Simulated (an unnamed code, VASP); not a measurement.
# AlNi in VASP and in the unnamed code

The input INCAR:

```
PREC = Accurate
ENCUT = 520
EDIFF = 1E-7
ISMEAR = 0
SIGMA = 0.15
LREAL = F
LASPH = T
NELM = 60
ALGO = Fast
ISIF = 2
LWAVE = F
LCHARG = T
GGA = PE
LELF = T
LVHAR = T
NBANDS = 28
```

KPOINTS

```
regular mesh
0
Gamma
  20 20 7
```

Contents of POSCAR:

```
AlNi
1.0
    0.0000000000     -2.8930835280      0.0000000000
    0.0000000000      0.0000000000     -2.8930835280
    9.6792505841      0.0000000000      0.0000000000
Al Ni
3 3
Direct
    0.0000000000      1.0000000000      0.8219474203
    0.0000000000      1.0000000000      0.2241566093
    0.0000000000      1.0000000000      0.5230520148
    0.5000000000      0.5000000000      0.0747089066
    0.5000000000      0.5000000000      0.3736043121
    0.5000000000      0.5000000000      0.6724997175
```

Input for the unnamed code:

```yaml
crystal:
  lattice:
    - [0.0, -2.893083528, 0.0]
    - [0.0, 0.0, -2.893083528]
    - [9.6792505841, 0.0, 0.0]
  atoms:
    - { symbol: Al, position: [0.0, 1.0, 0.8219474203] }
    - { symbol: Al, position: [0.0, 1.0, 0.2241566093] }
    - { symbol: Al, position: [0.0, 1.0, 0.5230520148] }
    - { symbol: Ni, position: [0.5, 0.5, 0.0747089066] }
    - { symbol: Ni, position: [0.5, 0.5, 0.3736043121] }
    - { symbol: Ni, position: [0.5, 0.5, 0.6724997175] }
basis:
  ecutwfc: 420
kpoints:
  mp_grid: { grid: [20, 20, 7] }
hamiltonian:
  xc: pbe
scf:
  occupations: { method: gaussian, width: 0.15 }
output:
  forces: true
  stress: true
  eigenvalues: true
  write_density: true
  write_potential: true
  elf: true
  volumetric_format: npy
```

Alike in both runs: task single point; functional PBE; k mesh 20 × 20 × 7; occupations gaussian, width 0.15 eV; no spin polarisation.

```csv
,VASP,unnamed code
version,VASP 6.6.1,unnamed code
potentials or method,"VASP PAW PBE potentials, release 64 (Al, Ni)","scalar-relativistic, plane waves, PAW"
plane-wave cutoff (eV),520,420
valence electrons in the cell,39,63
```

|  | VASP | unnamed code | unnamed code less VASP |
| --- | --- | --- | --- |
| gap on the k mesh at the Fermi level (eV) | none | none | - |
| pressure (GPa) | -6.5 | -6.6 | -0.09 |
| traceless stress, the component that is largest in VASP (GPa) | -1.82 | -1.79 | +0.027 |
| rms of the force components (eV/Å) | 0.353 | 0.354 | +0.0012 |

Atom by atom the forces differ by 0.003 eV/Å (rms over components). A gap of «none» marks a metal or a gap that the smearing closes. VASP's potentials hold 39 valence electrons a cell and the unnamed code's 63, so a difference there can come from the potentials and not from the codes.

How long it took:

|  | VASP | unnamed code |
| --- | --- | --- |
| wall time | not given | 40 s |
| run on | 1 core | 2 threads |
| processor | virtual AMD Turin | Arm Neoverse V2 |
| launch command | `mpirun -np 1 vasp_std > vasp.out` | `dft run input.yaml --threads 2 --pin off --max-ram 5120MiB --backend cpu --events-out ev --progress --plain --runs-dir out` |

Each time is that of a single run on a host shared with other jobs, which can slow it. A time includes anything else that the run computed. The unnamed code was a development build. These times show the scale of the cost.
